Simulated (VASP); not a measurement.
# TiAl in VASP: a series of runs

TiAl is run at these levels: PBE; tasks: single point.

Program: VASP 6.6.1. These are calculated values, not measurements. Logs are shortened: lines on timing, memory, paths and dates and some standing lists are left out, and cuts for length are marked.

## Step 1: The cell of the first run

The structure is trigonal, space group P3m1 (No. 156). Conventional cell: a = 2.881 Å, b = 2.881 Å, c = 4.649 Å, α = 90.00°, β = 90.00°, γ = 120.00°. Within 3.7 Å of Ti (site symmetry 3m) lie 6 Al at 2.78 to 2.94 Å and 6 Ti at 2.88 Å. Al (site symmetry 3m) has 6 Ti at 2.78 to 2.94 Å and 6 Al at 2.88 Å within 3.7 Å.

## Step 2: Single point, PBE (atoms displaced along a vibrational mode)

INCAR reads:

```
PREC = Accurate
ENCUT = 520
EDIFF = 1E-7
ISMEAR = 0
SIGMA = 0.15
LREAL = F
LASPH = T
NELM = 100
ALGO = Fast
ISIF = 2
LWAVE = F
LCHARG = F
GGA = PE
NBANDS = 14
```

KPOINTS reads:

```
Automatic mesh
0
Gamma
  18 18 10
```

POSCAR reads:

```
TiAl
1.0
    2.8811117122      0.0000000000      0.0000000000
   -1.4405558561      2.4951159339      0.0000000000
    0.0000000000      0.0000000000      4.6485829680
Ti Al
1 1
Direct
    0.0000000000      0.0000000000      0.0075179876
    0.3333333333      0.6666666667      0.4866626023
```

Potentials or basis: VASP PAW PBE potentials, release 64 (Ti_sv, Al).

Started as:

```
cat potpaw_PBE.64/Ti_sv/POTCAR potpaw_PBE.64/Al/POTCAR > POTCAR
mpirun -np 1 vasp_std > vasp.out
```

OUTCAR:

```text
PREC = Accurate
   ENCUT = 520
   EDIFF = 1E-7
   ISMEAR = 0
   LREAL = F
   LASPH = T
   NELM = 100
   ISIF = 2
   GGA = PE

 ion  position               nearest neighbor table
   1  0.000  0.000  0.008-   2 2.78   2 2.78   2 2.78   2 2.94   2 2.94   2 2.94
   2  0.333  0.667  0.487-   1 2.78   1 2.78   1 2.78   1 2.94   1 2.94   1 2.94

  LATTYP: Found a hexagonal cell.
 ALAT       =     2.8811117122
 C/A-ratio  =     1.6134684915

  Lattice vectors:

 A1 = (   2.8811117122,   0.0000000000,   0.0000000000)
 A2 = (  -1.4405558561,   2.4951159339,   0.0000000000)
 A3 = (   0.0000000000,   0.0000000000,   4.6485829680)

Analysis of symmetry for initial positions (statically):
=====================================================================
 Subroutine PRICEL returns:
 Original cell was already a primitive cell.

 Routine SETGRP: Setting up the symmetry group for a
 hexagonal supercell.

 Subroutine GETGRP returns: Found  6 space group operations
 (whereof  6 operations were pure point group operations)
 out of a pool of 24 trial point group operations.

The static configuration has the point symmetry C_3v.

Analysis of symmetry for dynamics (positions and initial velocities):
=====================================================================
 Subroutine PRICEL returns:
 Original cell was already a primitive cell.

 Routine SETGRP: Setting up the symmetry group for a
 hexagonal supercell.

 Subroutine GETGRP returns: Found  6 space group operations
 (whereof  6 operations were pure point group operations)
 out of a pool of 24 trial point group operations.

The dynamic configuration has the point symmetry C_3v.

 Subroutine INISYM returns: Found  6 space group operations
 (whereof  6 operations are pure point group operations),
 and found     1 'primitive' translations

----------------------------------------------------------------------------------------

                                     Primitive cell

  volume of cell :      33.4173

  direct lattice vectors                    reciprocal lattice vectors
     2.881111712  0.000000000  0.000000000     0.347088242  0.200391490  0.000000000
    -1.440555856  2.495115934  0.000000000     0.000000000  0.400782980  0.000000000
     0.000000000  0.000000000  4.648582968     0.000000000  0.000000000  0.215119318

  length of vectors
     2.881111712  2.881111712  4.648582968     0.400782980  0.400782980  0.215119318

  position of ions in fractional coordinates (direct lattice)
     0.000000000  0.000000000  0.007517988
     0.333333333  0.666666667  0.486662602

  ion indices of the primitive-cell ions
   primitive index   ion index
                 1           1
                 2           2

----------------------------------------------------------------------------------------

 KPOINTS: Automatic mesh

Automatic generation of k-mesh.
 Grid dimensions read from file:
 generate k-points for:   18   18   10

 Generating k-lattice:

  Cartesian coordinates                     Fractional coordinates (reciprocal lattice)
     0.019282680  0.011132861  0.000000000     0.055555556  0.000000000  0.000000000
     0.000000000  0.022265721  0.000000000     0.000000000  0.055555556  0.000000000
     0.000000000  0.000000000  0.021511932     0.000000000  0.000000000  0.100000000

  Length of vectors
     0.022265721  0.022265721  0.021511932

  Shift w.r.t. Gamma in fractional coordinates (k-lattice)
     0.000000000  0.000000000  0.000000000

 Subroutine IBZKPT returns following result:
 ===========================================

 Found    330 irreducible k-points:

 Following reciprocal coordinates:
            Coordinates               Weight
  0.000000  0.000000  0.000000      1.000000
  0.055556  0.000000  0.000000      6.000000
  0.111111  0.000000  0.000000      6.000000
  0.166667  0.000000  0.000000      6.000000
  0.222222  0.000000  0.000000      6.000000
  0.277778  0.000000  0.000000      6.000000
[... 16 lines left out ...]
  0.333333  0.111111  0.000000     12.000000
  0.388889  0.111111  0.000000     12.000000
 [... further k-points ...]
   k-points           NKPTS =    330   k-points in BZ     NKDIM =    330   number of bands    NBANDS=     14
   number of dos      NEDOS =    301   number of ions     NIONS =      2
   total plane-waves  NPLWV =  20736
   dimension x,y,z NGX =    24 NGY =   24 NGZ =   36
   dimension x,y,z NGXF=    48 NGYF=   48 NGZF=   72
   ions per type =               1   1
   NGX,Y,Z   is equivalent  to a cutoff of  13.85, 13.85, 12.87 a.u.
   NGXF,Y,Z  is equivalent  to a cutoff of  27.70, 27.70, 25.75 a.u.
 SYSTEM =  unknown system
   PREC   = accura    normal or accurate (medium, high low for compatibility)
   ISTART =      0    job   : 0-new  1-cont  2-samecut
   ICHARG =      2    charge: 1-file 2-atom 10-const
   ISPIN  =      1    spin polarized calculation?
   LNONCOLLINEAR =      F non collinear calculations
   LSORBIT =      F    spin-orbit coupling
   LASPH  =      T    aspherical Exc in radial PAW
   ENCUT  =  520.0 eV  38.22 Ry    6.18 a.u.   5.36  5.36  8.64*2*pi/ulx,y,z
   NELM   =    100;   NELMIN=  2; NELMDL= -5     # of ELM steps
   EDIFF  = 0.1E-06   stopping-criterion for ELM
   LREAL  =      F    real-space projection
   EDIFFG = 0.1E-05   stopping-criterion for IOM
   NSW    =      0    number of steps for IOM
   IBRION =     -1    ionic relax: 0-MD 1-quasi-New 2-CG
   NFREE  =      0    steps in history (QN), initial steepest desc. (CG)
   ISIF   =      2    stress and relaxation
   ISYM   =      2    0-nonsym 1-usesym 2-fastsym
   POTIM  = 0.5000    time-step for ionic-motion
   TEBEG  =    0.0;   TEEND  =   0.0 temperature during run
   PSTRESS=    0.0 pullay stress
   NELECT =      15.0000    total number of electrons
   NUPDOWN=      -1.0000    fix difference up-down
   EMIN   =  10.00;   EMAX   =-10.00  energy-range for DOS
   EFERMI =   0.00;   METHOD = LEGACY
   ISMEAR =     0;   SIGMA  =   0.15  broadening in eV -4-tet -1-fermi 0-gaus
   EFERMI_NEDOS =   21; number of points for ismear=-14 and -15
   IALGO  =     68    algorithm
   IMIX   =      4    mixing-type and parameters
     AMIX     =   0.40;   BMIX     =  1.00
     AMIX_MAG =   1.60;   BMIX_MAG =  1.00
  volume/ion in A,a.u.               =      16.71       112.76
  Fermi-wavevector in a.u.,A,eV,Ry     =   1.253472  2.368719 21.377380  1.571193
  Thomas-Fermi vector in A             =   2.387324
   LORBIT       =      0    0 simple, 1 ext, 2 COOP (PROOUT), +10 PAW based schemes
   GGA     = PE    functional components
   LHFCALC =     F    Hartree Fock is set to
   AEXX    =    0.0000 exact exchange contribution
   IVDW    =     0    specifies the selected vdW correction
   LEPSILON=     F    determine dielectric tensor
   LRPA    =     F    only Hartree local field effects (RPA)
 non-spin polarized calculation
 RMM-DIIS sequential band-by-band and
 Gauss-broadening in eV      SIGMA  =   0.15
  energy-cutoff  :      520.00
  volume of cell :       33.42
 maximum number of plane-waves:       923
 NGX is ok and might be reduce to    24

 number of electron      14.9999999 magnetization

 Free energy of the ion-electron system (eV)
  ---------------------------------------------------
  ext. energy  EPLUGINS =         0.00000000
  ---------------------------------------------------
  free energy    TOTEN  =       -12.06461338 eV

  energy without entropy =      -12.03577118  energy(sigma->0) =      -12.05019228

 E-fermi :   7.8210     XC(G=0): -10.9149

 val. band max:        7.8141881957   @ k =   0.1667   0.1667   0.2000
 cond. band min:       7.8240839966   @ k =   0.1667   0.0000   0.5000
 fundamental gap:      0.0098958009
 Fermi energy:         7.8210401058

 k-point     1 :       0.0000    0.0000    0.0000
  band No.  band energies     occupation
      1     -48.7153      2.00000
      2     -25.0338      2.00000
      3     -24.6325      2.00000
      4     -24.6325      2.00000
      5      -1.0691      2.00000
      6       5.5473      2.00000
      7       6.1107      2.00000
      8       9.0797      0.00000
      9       9.0797      0.00000
     10      10.5366      0.00000
     11      10.5366      0.00000
     12      11.8240      0.00000
     13      20.5812      0.00000
     14      20.5812      0.00000

 k-point     2 :       0.0556    0.0000    0.0000
  band No.  band energies     occupation
      1     -48.7127      2.00000
      2     -25.0312      2.00000
      3     -24.6496      2.00000
      4     -24.6364      2.00000
      5      -0.9930      2.00000
      6       5.6275      2.00000
      7       6.1202      2.00000
      8       9.0056      0.00000
      9       9.1411      0.00000
     10      10.5154      0.00000
     11      10.5565      0.00000
     12      11.8411      0.00000
     13      19.2833      0.00000
     14      19.8123      0.00000

 k-point     3 :       0.1111    0.0000    0.0000
  band No.  band energies     occupation
      1     -48.7049      2.00000
      2     -25.0234      2.00000
      3     -24.6986      2.00000
      4     -24.6475      2.00000
      5      -0.7658      2.00000
      6       5.8521      2.00000
      7       6.1534      2.00000
      8       8.8024      0.00000
      9       9.3216      0.00000
     10      10.4549      0.00000
     11      10.6183      0.00000
     12      11.8889      0.00000
     13      17.4623      0.00000
     14      18.8944      0.00000
[... 324 lines left out ...]
 k-point    23 :       0.3333    0.1111    0.0000
  band No.  band energies     occupation
      1     -48.6331      2.00000
      2     -25.1066      2.00000
      3     -24.9517      2.00000
      4     -24.7818      2.00000
      5       2.6431      2.00000
      6       6.3583      2.00000
      7       6.6467      2.00000
      8       7.3529      1.99999
      9       9.4969      0.00000
     10      10.6454      0.00000
     11      11.8446      0.00000
     12      12.1681      0.00000
     13      13.1654      0.00000
     14      14.1183      0.00000

 k-point    24 :       0.3889    0.1111    0.0000
  band No.  band energies     occupation
      1     -48.6258      2.00000
      2     -25.1467      2.00000
      3     -24.9443      2.00000
      4     -24.7959      2.00000
      5       3.5982      2.00000
      6       5.7974      2.00000
      7       6.4867      2.00000
      8       7.0683      2.00000
      9       9.3790      0.00000
     10      10.8792      0.00000
     11      11.8329      0.00000
     12      12.4955      0.00000
     13      13.3285      0.00000
     14      14.2436      0.00000

 [... further k-points ...]

------------------------ aborting loop because EDIFF is reached ----------------------------------------

  FORCE on cell =-STRESS in cart. coord.  units (eV):
  Direction    XX          YY          ZZ          XY          YZ          ZX
  --------------------------------------------------------------------------------------
  -------------------------------------------------------------------------------------
  Total        0.0547357      0.0547357      0.1389808      0.0000000      0.0000000      0.0000000
  in kB        2.6242788      2.6242788      6.6633720      0.0000000      0.0000000      0.0000000
  external PRESSURE =       3.9706432 kB  Pullay stress =       0.0000000 kB

 VOLUME and BASIS-vectors are now :
 -----------------------------------------------------------------------------
  energy-cutoff  :      520.00
  volume of cell :       33.42
      direct lattice vectors                 reciprocal lattice vectors
     2.881111712  0.000000000  0.000000000     0.347088242  0.200391490  0.000000000
    -1.440555856  2.495115934  0.000000000     0.000000000  0.400782980  0.000000000
     0.000000000  0.000000000  4.648582968     0.000000000  0.000000000  0.215119318

 POSITION                                       TOTAL-FORCE (eV/Angst)
 -----------------------------------------------------------------------------------
      0.00000      0.00000      0.03495        -0.000000      0.000000     -0.695715
     -0.00000      1.66341      2.26229         0.000000     -0.000000      0.695715
 -----------------------------------------------------------------------------------
    total drift:                                0.000000     -0.000000     -0.000222

  FREE ENERGIE OF THE ION-ELECTRON SYSTEM (eV)
  ---------------------------------------------------
  free  energy   TOTEN  =       -12.0646133805 eV

  energy  without entropy=      -12.0357711819  energy(sigma->0) =      -12.05019228
```

Wall time 3.3 min (1 thread of Intel Xeon Platinum 8488C (Sapphire Rapids), shared host); peak memory 0.27 GiB.

What came out:

- Free energy: -12.0646 eV
- Pressure: 0.4 GPa
- Largest force: 0.696 eV/Å
- Band gap on the k mesh: zero (an odd number of electrons rules out a gap without spin polarisation)

Forces in eV/Å, atoms in the order of the input:
```
Ti   0.000  0.000 -0.696
Al   0.000  0.000  0.696
```

Caveat: the cell differs from its parent crystal (atoms displaced along a vibrational mode).

## Step 3: Single point, PBE (atoms displaced along a vibrational mode, the cell strained)

INCAR reads:

```
  PREC = Accurate
  ENCUT = 520
  EDIFF = 1E-6
  ISMEAR = 0
  SIGMA = 0.15
  LREAL = F
  LASPH = T
  NELM = 60
  ALGO = Fast
  ISIF = 2
  LWAVE = F
  LCHARG = F
  GGA = PE
  NBANDS = 14
```

KPOINTS reads:

```
regular mesh
0
Gamma
  18 18 10
```

POSCAR reads:

```
TiAl
1.0
    2.9050249394      0.0000000000      0.0000000000
   -1.4525124697      2.5158253962      0.0000000000
    0.0000000000      0.0000000000      4.6871662066
Ti Al
1 1
Direct
    0.0000000000      0.0000000000      0.0075179876
    0.3333333333      0.6666666667      0.4866626023
```

Potentials or basis: VASP PAW PBE potentials, release 64 (Ti_sv, Al).

Started as:

```
cat potpaw_PBE.64/Ti_sv/POTCAR potpaw_PBE.64/Al/POTCAR > POTCAR
mpirun -np 1 vasp_std > vasp.out
```

It took 2.8 min on 1 thread of Intel Xeon Platinum 8488C (Sapphire Rapids), shared host; peak memory 0.28 GiB.

It converged, with:

| Quantity | Value |
| --- | --- |
| Free energy | -12.0602 eV |
| Pressure | -2.1 GPa |
| Largest force | 0.643 eV/Å |
| Band gap on the k mesh | zero (an odd number of electrons rules out a gap without spin polarisation) |

Forces on the atoms (eV/Å):
```
Ti   0.000  0.000 -0.643
Al   0.000  0.000  0.643
```

Levels at points of the mesh, in eV from the Fermi level:
| k point | band 4 | band 5 | band 6 | band 7 | band 8 | band 9 | band 10 | band 11 |
| --- | --- | --- | --- | --- | --- | --- | --- | --- |
| (0.00, 0.00, 0.00) | -32.53 | -8.77 | -2.25 | -1.70 | 1.23 | 1.23 | 2.63 | 2.63 |
| (0.50, 0.00, 0.00) | -32.65 | -3.65 | -2.87 | -1.41 | -0.93 | 2.00 | 3.76 | 3.93 |
| (0.00, 0.00, 0.50) | -32.53 | -7.88 | -5.17 | -0.35 | 1.24 | 1.24 | 2.56 | 2.56 |
| (0.50, 0.00, 0.50) | -32.65 | -3.60 | -2.40 | -1.74 | 0.47 | 0.96 | 1.80 | 2.90 |

Caveat: the cell differs from its parent crystal (atoms displaced along a vibrational mode, the cell strained).

## Step 4: Single point, PBE

This run uses another cell than the first one, of 16.30 Å³/atom.

INCAR reads:

```
SYSTEM = TiAl
ALGO = Fast
EDIFF = 1E-6
ENCUT = 520
GGA = PE
ISIF = 2
ISMEAR = 0
LASPH = .TRUE.
LCHARG = .FALSE.
LREAL = .FALSE.
LWAVE = .FALSE.
NBANDS = 14
NELM = 100
PREC = Accurate
SIGMA = 0.15
```

KPOINTS reads:

```
k-points
0
G
  18 18 10
  0 0 0
```

POSCAR reads:

```
TiAl
1.0
    2.8571984850      0.0000000000      0.0000000000
   -1.4285992425      2.4744064717      0.0000000000
    0.0000000000      0.0000000000      4.6099997294
Ti Al
1 1
Direct
    0.0000000000      0.0000000000      0.0000000000
    0.3333333333      0.6666666667      0.5000000000
```

Started as:

```
cat potpaw_PBE.64/Ti_sv/POTCAR potpaw_PBE.64/Al/POTCAR > POTCAR
mpirun -np 1 vasp_std > vasp.out
```

It took 1.7 min on 1 thread of Intel Xeon Platinum 8488C (Sapphire Rapids), shared host; peak memory 0.23 GiB.

The run converged. Its results:

```
Free energy            : -12.0912 eV
Pressure               : 2.6 GPa
Band gap on the k mesh : zero (an odd number of electrons rules out a gap without spin polarisation)
```

Stress tensor (GPa, compression positive):
```
2.49 0.00 0.00
0.00 2.49 0.00
0.00 0.00 2.95
```

Levels at points of the mesh, in eV from the Fermi level:
```tsv
k point	band 3	band 4	band 5	band 6	band 7	band 8	band 9	band 10	band 11	band 12
(0.00, 0.00, 0.00)	-32.38	-32.38	-9.01	-2.28	-1.76	1.30	1.30	2.81	2.81	4.13
(0.50, 0.00, 0.00)	-32.71	-32.51	-3.77	-2.85	-1.56	-1.00	2.12	4.01	4.19	4.26
(0.00, 0.00, 0.50)	-32.38	-32.38	-8.07	-5.30	-0.39	1.31	1.31	2.72	2.72	7.04
(0.50, 0.00, 0.50)	-32.71	-32.51	-3.72	-2.41	-1.85	0.55	0.99	1.91	3.10	4.01
```

(Continued in part 2 of 2.)
